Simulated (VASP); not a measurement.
# InSb2 (P4_2/mnm) in VASP: notebook

InSb2 is run at these levels: r2SCAN; tasks: single point.

All numbers are computed with VASP 6.6.1; they aren't measurements. Logs are shortened: lines on timing, memory, paths and dates and some standing lists are left out, and cuts for length are marked.

## Step 1: The cell of the first run

The structure is tetragonal, space group P4_2/mnm (No. 136). Conventional cell: a = 6.414 Å, b = 6.414 Å, c = 4.131 Å, α = 90.00°, β = 90.00°, γ = 90.00°. Within 3.6 Å of In (site symmetry mmm) lie 6 Sb at 2.71 to 2.78 Å. Within 3.6 Å of Sb (site symmetry m2m) lie 3 In at 2.71 to 2.78 Å and 1 Sb at 3.52 Å.

## Step 2: Single point, r2SCAN

File POSCAR:

```
InSb2
1.0
    6.4142974336      0.0000000000      0.0000000000
    0.0000000000      6.4142974336      0.0000000000
    0.0000000000      0.0000000000      4.1314553997
In Sb
2 4
Direct
    0.0000000000      0.0000000000      0.0000000000
    0.5000000000      0.5000000000      0.5000000000
    0.3060000000      0.3060000000      0.0000000000
    0.1940000000      0.8060000000      0.5000000000
    0.6940000000      0.6940000000      0.0000000000
    0.8060000000      0.1940000000      0.5000000000
```

File INCAR.step1:

```
SYSTEM = InSb2
PREC = Accurate ; ENCUT = 520
ISMEAR = 0 ; SIGMA = 0.1
LREAL = .False. ; LASPH = .True.
NELM = 80 ; NBANDS = 32
GGA = PE ; ALGO = Normal
EDIFF = 1E-4 ; LWAVE = .True.
LCHARG = .False.
```

File INCAR.step2:

```
SYSTEM = InSb2
PREC = Accurate ; ENCUT = 520
EDIFF = 1E-6 ; ISMEAR = 0
SIGMA = 0.1 ; LREAL = .False.
LASPH = .True. ; NELM = 80
ALGO = Normal ; ISIF = 2
LWAVE = .False. ; LCHARG = .False.
METAGGA = R2SCAN ; LMIXTAU = .True.
NBANDS = 32 ; ISTART = 1
```

File KPOINTS:

```
Automatic mesh
0
Gamma
  4 4 4
  0 0 0
```

Potentials or basis: VASP PAW PBE potentials, release 64 (In_d, Sb).

Started as:

```
> cat potpaw_PBE.64/In_d/POTCAR potpaw_PBE.64/Sb/POTCAR > POTCAR
> cp INCAR.step1 INCAR
> mpirun -np 1 vasp_std > vasp.out
> cp INCAR.step2 INCAR
> mpirun -np 1 vasp_std > vasp.out
```

OUTCAR:

```text
SYSTEM = InSb2
   PREC = Accurate
   ENCUT = 520
   EDIFF = 1E-6
   ISMEAR = 0
   LREAL = .False.
   LASPH = .True.
   NELM = 80
   ISIF = 2
   METAGGA = R2SCAN
   ISTART = 1

 ion  position               nearest neighbor table
   1  0.000  0.000  0.000-   4 2.71   6 2.71   4 2.71   6 2.71   5 2.78   3 2.78
   2  0.500  0.500  0.500-   3 2.71   5 2.71   3 2.71   5 2.71   4 2.78   6 2.78
   3  0.306  0.306  0.000-   2 2.71   2 2.71   1 2.78   5 3.52
   4  0.194  0.806  0.500-   1 2.71   1 2.71   2 2.78   6 3.52
   5  0.694  0.694  0.000-   2 2.71   2 2.71   1 2.78   3 3.52
   6  0.806  0.194  0.500-   1 2.71   1 2.71   2 2.78   4 3.52

  LATTYP: Found a simple tetragonal cell.
 ALAT       =     6.4142974336
 C/A-ratio  =     0.6441010013

  Lattice vectors:

 A1 = (   6.4142974336,   0.0000000000,   0.0000000000)
 A2 = (   0.0000000000,   6.4142974336,   0.0000000000)
 A3 = (   0.0000000000,   0.0000000000,   4.1314553997)

Analysis of symmetry for initial positions (statically):
=====================================================================
 Subroutine PRICEL returns:
 Original cell was already a primitive cell.

 Routine SETGRP: Setting up the symmetry group for a
 simple tetragonal supercell.

 Subroutine GETGRP returns: Found 16 space group operations
 (whereof  8 operations were pure point group operations)
 out of a pool of 16 trial point group operations.

The static configuration has the point symmetry D_2h.
 The point group associated with its full space group is D_4h.

Analysis of symmetry for dynamics (positions and initial velocities):
=====================================================================
 Subroutine PRICEL returns:
 Original cell was already a primitive cell.

 Routine SETGRP: Setting up the symmetry group for a
 simple tetragonal supercell.

 Subroutine GETGRP returns: Found 16 space group operations
 (whereof  8 operations were pure point group operations)
 out of a pool of 16 trial point group operations.

The dynamic configuration has the point symmetry D_2h.
 The point group associated with its full space group is D_4h.

 Subroutine INISYM returns: Found 16 space group operations
 (whereof  8 operations are pure point group operations),
 and found     1 'primitive' translations

----------------------------------------------------------------------------------------

                                     Primitive cell

  volume of cell :     169.9813

  direct lattice vectors                    reciprocal lattice vectors
     6.414297434  0.000000000  0.000000000     0.155901720  0.000000000  0.000000000
     0.000000000  6.414297434  0.000000000     0.000000000  0.155901720  0.000000000
     0.000000000  0.000000000  4.131455400     0.000000000  0.000000000  0.242045455

  length of vectors
     6.414297434  6.414297434  4.131455400     0.155901720  0.155901720  0.242045455

  position of ions in fractional coordinates (direct lattice)
     0.000000000  0.000000000  0.000000000
     0.500000000  0.500000000  0.500000000
     0.306000000  0.306000000  0.000000000
     0.194000000  0.806000000  0.500000000
     0.694000000  0.694000000  0.000000000
     0.806000000  0.194000000  0.500000000

  ion indices of the primitive-cell ions
   primitive index   ion index
                 1           1
                 2           2
                 3           3
                 4           4
                 5           5
                 6           6

----------------------------------------------------------------------------------------

 KPOINTS: Automatic mesh

Automatic generation of k-mesh.
 Grid dimensions read from file:
 generate k-points for:    4    4    4

 Generating k-lattice:

  Cartesian coordinates                     Fractional coordinates (reciprocal lattice)
     0.038975430  0.000000000  0.000000000     0.250000000  0.000000000  0.000000000
     0.000000000  0.038975430  0.000000000     0.000000000  0.250000000  0.000000000
     0.000000000  0.000000000  0.060511364     0.000000000  0.000000000  0.250000000

  Length of vectors
     0.038975430  0.038975430  0.060511364

  Shift w.r.t. Gamma in fractional coordinates (k-lattice)
     0.000000000  0.000000000  0.000000000

 Subroutine IBZKPT returns following result:
 ===========================================

 Found     18 irreducible k-points:

 Following reciprocal coordinates:
            Coordinates               Weight
  0.000000  0.000000  0.000000      1.000000
  0.250000  0.000000  0.000000      4.000000
  0.500000  0.000000  0.000000      2.000000
  0.250000  0.250000  0.000000      4.000000
  0.500000  0.250000  0.000000      4.000000
  0.500000  0.500000  0.000000      1.000000
[... 10 lines left out ...]
  0.500000  0.250000  0.500000      4.000000
  0.500000  0.500000  0.500000      1.000000
   k-points           NKPTS =     18   k-points in BZ     NKDIM =     18   number of bands    NBANDS=     32
   number of dos      NEDOS =    301   number of ions     NIONS =      6
   total plane-waves  NPLWV =  73728
   dimension x,y,z NGX =    48 NGY =   48 NGZ =   32
   dimension x,y,z NGXF=    96 NGYF=   96 NGZF=   64
   ions per type =               2   4
   NGX,Y,Z   is equivalent  to a cutoff of  12.44, 12.44, 12.88 a.u.
   NGXF,Y,Z  is equivalent  to a cutoff of  24.88, 24.88, 25.75 a.u.
 SYSTEM =  InSb2
   PREC   = accura    normal or accurate (medium, high low for compatibility)
   ISTART =      1    job   : 0-new  1-cont  2-samecut
   ICHARG =      0    charge: 1-file 2-atom 10-const
   ISPIN  =      1    spin polarized calculation?
   LNONCOLLINEAR =      F non collinear calculations
   LSORBIT =      F    spin-orbit coupling
   LASPH  =      T    aspherical Exc in radial PAW
   ENCUT  =  520.0 eV  38.22 Ry    6.18 a.u.  11.93 11.93  7.68*2*pi/ulx,y,z
   NELM   =     80;   NELMIN=  2; NELMDL=  0     # of ELM steps
   EDIFF  = 0.1E-05   stopping-criterion for ELM
   LREAL  =      F    real-space projection
   EDIFFG = 0.1E-04   stopping-criterion for IOM
   NSW    =      0    number of steps for IOM
   IBRION =     -1    ionic relax: 0-MD 1-quasi-New 2-CG
   NFREE  =      0    steps in history (QN), initial steepest desc. (CG)
   ISIF   =      2    stress and relaxation
   ISYM   =      2    0-nonsym 1-usesym 2-fastsym
   POTIM  = 0.5000    time-step for ionic-motion
   TEBEG  =    0.0;   TEEND  =   0.0 temperature during run
   PSTRESS=    0.0 pullay stress
   NELECT =      46.0000    total number of electrons
   NUPDOWN=      -1.0000    fix difference up-down
   EMIN   =  10.00;   EMAX   =-10.00  energy-range for DOS
   EFERMI =   0.00;   METHOD = LEGACY
   ISMEAR =     0;   SIGMA  =   0.10  broadening in eV -4-tet -1-fermi 0-gaus
   EFERMI_NEDOS =   21; number of points for ismear=-14 and -15
   IALGO  =     38    algorithm
   IMIX   =      4    mixing-type and parameters
     AMIX     =   0.40;   BMIX     =  1.00
     AMIX_MAG =   1.60;   BMIX_MAG =  1.00
  volume/ion in A,a.u.               =      28.33       191.18
  Fermi-wavevector in a.u.,A,eV,Ry     =   1.058913  2.001056 15.256174  1.121297
  Thomas-Fermi vector in A             =   2.194240
   LORBIT       =      0    0 simple, 1 ext, 2 COOP (PROOUT), +10 PAW based schemes
   METAGGA = R2SCAN    functional components
   LHFCALC =     F    Hartree Fock is set to
   AEXX    =    0.0000 exact exchange contribution
   IVDW    =     0    specifies the selected vdW correction
   LEPSILON=     F    determine dielectric tensor
   LRPA    =     F    only Hartree local field effects (RPA)
 non-spin polarized calculation
 Gauss-broadening in eV      SIGMA  =   0.10
  energy-cutoff  :      520.00
  volume of cell :      169.98
 maximum number of plane-waves:      4616
 NGX is ok and might be reduce to    48
   NGX = 23   NGY = 23   NGZ = 15

 number of electron      46.0000014 magnetization

 Free energy of the ion-electron system (eV)
  ---------------------------------------------------
  ext. energy  EPLUGINS =         0.00000000
  ---------------------------------------------------
  free energy    TOTEN  =      -144.13599372 eV

  energy without entropy =     -144.12349458  energy(sigma->0) =     -144.12974415

 E-fermi :   7.1001     XC(G=0): -10.2607

 val. band max:        7.0417522449   @ k =   0.5000   0.5000   0.2500
 cond. band min:       7.1552680847   @ k =   0.2500   0.0000   0.0000
 fundamental gap:      0.1135158398
 Fermi energy:         7.1001333211

 k-point     1 :       0.0000    0.0000    0.0000
  band No.  band energies     occupation
      1      -8.7818      2.00000
      2      -8.6797      2.00000
      3      -8.6110      2.00000
      4      -8.6110      2.00000
      5      -8.4578      2.00000
      6      -8.4276      2.00000
[... 24 lines left out ...]
     31      11.7243      0.00000
     32      13.4239      0.00000

 k-point     2 :       0.2500    0.0000    0.0000
  band No.  band energies     occupation
      1      -8.7675      2.00000
      2      -8.6950      2.00000
      3      -8.6105      2.00000
      4      -8.6105      2.00000
      5      -8.4546      2.00000
      6      -8.4337      2.00000
[... 24 lines left out ...]
     31      11.8447      0.00000
     32      12.7156      0.00000

 k-point     3 :       0.5000    0.0000    0.0000
  band No.  band energies     occupation
      1      -8.7318      2.00000
      2      -8.7318      2.00000
      3      -8.6099      2.00000
      4      -8.6099      2.00000
      5      -8.4456      2.00000
      6      -8.4456      2.00000
[... 24 lines left out ...]
     31      11.9623      0.00000
     32      11.9623      0.00000

 k-point     4 :       0.2500    0.2500    0.0000
  band No.  band energies     occupation
      1      -8.7584      2.00000
      2      -8.7070      2.00000
      3      -8.6111      2.00000
      4      -8.6099      2.00000
      5      -8.4525      2.00000
      6      -8.4380      2.00000
[... 444 lines left out ...]
     31      13.2676      0.00000
     32      13.3449      0.00000

 k-point    17 :       0.5000    0.2500    0.5000
  band No.  band energies     occupation
      1      -8.7774      2.00000
      2      -8.7774      2.00000
      3      -8.6198      2.00000
      4      -8.6198      2.00000
      5      -8.4419      2.00000
      6      -8.4419      2.00000
[... 24 lines left out ...]
     31      13.2820      0.00000
     32      13.2820      0.00000

 k-point    18 :       0.5000    0.5000    0.5000
  band No.  band energies     occupation
      1      -8.7669      2.00000
      2      -8.7669      2.00000
      3      -8.6321      2.00000
      4      -8.6321      2.00000
      5      -8.4417      2.00000
      6      -8.4417      2.00000
[... 24 lines left out ...]
     31      12.4182      0.00000
     32      12.4182      0.00000

------------------------ aborting loop because EDIFF is reached ----------------------------------------

  FORCE on cell =-STRESS in cart. coord.  units (eV):
  Direction    XX          YY          ZZ          XY          YZ          ZX
  --------------------------------------------------------------------------------------
  -------------------------------------------------------------------------------------
  Total       12.2763717     12.2763717     14.2353883      0.0000000      0.0000000      0.0000000
  in kB      115.7122545    115.7122545    134.1771750      0.0000000      0.0000000      0.0000000
  external PRESSURE =     121.8672280 kB  Pullay stress =       0.0000000 kB

 VOLUME and BASIS-vectors are now :
 -----------------------------------------------------------------------------
  energy-cutoff  :      520.00
  volume of cell :      169.98
      direct lattice vectors                 reciprocal lattice vectors
     6.414297434  0.000000000  0.000000000     0.155901720  0.000000000  0.000000000
     0.000000000  6.414297434  0.000000000     0.000000000  0.155901720  0.000000000
     0.000000000  0.000000000  4.131455400     0.000000000  0.000000000  0.242045455

 POSITION                                       TOTAL-FORCE (eV/Angst)
 -----------------------------------------------------------------------------------
      0.00000      0.00000      0.00000         0.000000      0.000000     -0.000000
      3.20715      3.20715      2.06573         0.000000      0.000000     -0.000000
      1.96278      1.96278      0.00000        -0.291926     -0.291926      0.000000
      1.24437      5.16992      2.06573         0.291926     -0.291926      0.000000
      4.45152      4.45152      0.00000         0.291926      0.291926     -0.000000
      5.16992      1.24437      2.06573        -0.291926      0.291926     -0.000000
 -----------------------------------------------------------------------------------
    total drift:                                0.000000     -0.000000     -0.000000

  FREE ENERGIE OF THE ION-ELECTRON SYSTEM (eV)
  ---------------------------------------------------
  free  energy   TOTEN  =      -144.1359937236 eV

  energy  without entropy=     -144.1234945798  energy(sigma->0) =     -144.12974415
```

Run time: 4.8 min. Hardware: 1 thread of Intel Xeon 6975P-C (Granite Rapids), shared host; peak memory 0.32 GiB.

Results:

| Property | Result |
| --- | --- |
| Free energy | -144.1360 eV |
| Pressure | 12.2 GPa |
| Largest force | 0.413 eV/Å |
| Band gap on the k mesh | zero (bands 23 and 24 overlap by 2.45 eV) |

Forces in eV/Å, atoms in the order of the input:
```
In   0.000  0.000  0.000
In   0.000  0.000  0.000
Sb  -0.292 -0.292  0.000
Sb   0.292 -0.292  0.000
Sb   0.292  0.292  0.000
Sb  -0.292  0.292  0.000
```

Caveat: the k points lie up to 0.38 Å⁻¹ apart, too coarse for converged energies and pressures of a metal; the PAW data sets were made with another functional, which shifts forces and pressure a little; spin-orbit coupling is left out, which moves the levels of the heavy elements.

## Step 3: Single point, r2SCAN

This run uses another cell than the first one, of 33.98 Å³/atom.

File POSCAR:

```
InSb2
1.0
    6.7980757335      0.0000000000      0.0000000000
    0.0000000000      6.7980757335      0.0000000000
    0.0000000000      0.0000000000      4.4122686854
In Sb
2 4
Direct
    0.0000000000      0.0000000000      0.0000000000
    0.5000000000      0.5000000000      0.5000000000
    0.3067568818      0.3067568818      0.0000000000
    0.1932431182      0.8067568818      0.5000000000
    0.6932431182      0.6932431182      0.0000000000
    0.8067568818      0.1932431182      0.5000000000
```

File INCAR.step1:

```
PREC = Accurate ; ENCUT = 520
ISMEAR = 0 ; SIGMA = 0.1
LREAL = F ; LASPH = T
NELM = 100 ; NBANDS = 32
GGA = PE ; ALGO = Normal
EDIFF = 1E-4 ; LWAVE = T
LCHARG = F
```

File INCAR.step2:

```
PREC = Accurate ; ENCUT = 520
EDIFF = 1E-7 ; ISMEAR = 0
SIGMA = 0.1 ; LREAL = F
LASPH = T ; NELM = 100
ALGO = Normal ; ISIF = 2
LWAVE = F ; LCHARG = F
METAGGA = R2SCAN ; LMIXTAU = T
NBANDS = 32 ; ISTART = 1
```

File KPOINTS:

```
regular mesh
0
Gamma
  4 4 4
```

Potentials or basis: VASP PAW PBE potentials, release 64 (In_d, Sb).

Started as:

```
> cat potpaw_PBE.64/In_d/POTCAR potpaw_PBE.64/Sb/POTCAR > POTCAR
> cp INCAR.step1 INCAR
> mpirun -np 1 vasp_std > vasp.out
> cp INCAR.step2 INCAR
> mpirun -np 1 vasp_std > vasp.out
```

Run time: 9.7 min. Hardware: 1 thread of Intel Xeon 6975P-C (Granite Rapids), shared host; peak memory 0.41 GiB.

Results (log left out):

```yaml
Free_energy: -145.2402 eV
Pressure: 0.0 GPa
Largest_force: 0.039 eV/Å
Band_gap_on_the_k_mesh: zero (bands 23 and 24 overlap by 1.66 eV)
```

Forces on the atoms (eV/Å):
```
In   0.000  0.000  0.000
In   0.000  0.000  0.000
Sb   0.028  0.028  0.000
Sb  -0.028  0.028  0.000
Sb  -0.028 -0.028  0.000
Sb   0.028 -0.028  0.000
```

Stress tensor (GPa, compression positive):
```
 0.12  0.00  0.00
 0.00  0.12  0.00
 0.00  0.00 -0.14
```

Levels at points of the mesh, in eV from the Fermi level:
```
           k point  band 18  band 19  band 20  band 21  band 22  band 23  band 24  band 25  band 26  band 27
(0.00, 0.00, 0.00)    -2.70    -2.52    -1.58    -0.54     0.36     0.39     0.39     1.14     1.14     1.65
(0.50, 0.00, 0.00)    -1.81    -1.68    -1.68    -1.03    -1.03     0.64     0.64     1.01     1.01     2.08
(0.50, 0.50, 0.00)    -2.46    -1.66    -1.66    -0.58    -0.58    -0.19    -0.19     0.22     0.22     1.75
(0.00, 0.00, 0.50)    -3.07    -2.15    -2.15    -1.30    -1.30    -1.02    -1.02    -0.59    -0.59     1.94
(0.50, 0.00, 0.50)    -3.79    -2.98    -2.98    -1.38    -1.38     0.00     0.00     1.08     1.08     3.13
(0.50, 0.50, 0.50)    -3.76    -1.32    -1.32    -1.12    -1.12     0.10     0.10     0.23     0.23     1.82
```

Caveat: the PAW data sets were made with another functional, which shifts forces and pressure a little; spin-orbit coupling is left out, which moves the levels of the heavy elements.

(Part 1 of 2 ends here.)

The gap in the log of VASP goes by the Fermi energy; the results here count the filled bands.